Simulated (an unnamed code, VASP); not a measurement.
**Sn4C: VASP beside the unnamed code**

```
Sn C
1.0
     3.50622    0.00000    0.00000
    -1.75311    3.03648    0.00000
     0.00000    0.00000   10.73902
Sn C
4 1
Direct
  0.33333 0.66667 0.87458
  0.33333 0.66667 0.38461
  0.66667 0.33333 0.12542
  0.66667 0.33333 0.61539
  0.00000 0.00000 0.00000
```

Change from the starting cell: species swapped into the Co4H type (P-3m1, No. 164).

Alike in both runs: task relaxation of cell and atoms; functional PBE; k mesh 12 × 12 × 4; occupations gaussian, width 0.1 eV; no spin polarisation.

```csv
,VASP,unnamed code
version,VASP 6.6.1,unnamed code
potentials or method,"VASP PAW PBE potentials, release 64 (Sn_d, C)","scalar-relativistic, plane waves, PAW"
plane-wave cutoff (eV),600,420
valence electrons in the cell,60,60
```

|  | VASP | unnamed code | unnamed code less VASP |
| --- | --- | --- | --- |
| gap on the k mesh at the Fermi level, each at its own relaxed structure (eV) | none | none | - |
| relaxed volume (Å³/atom) | 22.82 | 22.82 | 0.000 |
| relaxed length of the cell vector where the two differ most in proportion (Å) | 10.966 | 10.931 | -0.0348 |

A gap of «none» marks a metal or a gap that the smearing closes.

How long it took:

- unnamed code: 92 s of wall time on 1 thread of an Arm Neoverse V2, started by `dft run input.yaml --threads 1 --pin off --max-ram 2560MiB --backend cpu --events-out ev --progress --plain --runs-dir out`.

Each time is that of a single run on a shared host, so it is rough. The unnamed code's time covers its whole relaxation, of 7 steps. The unnamed code was a development build.
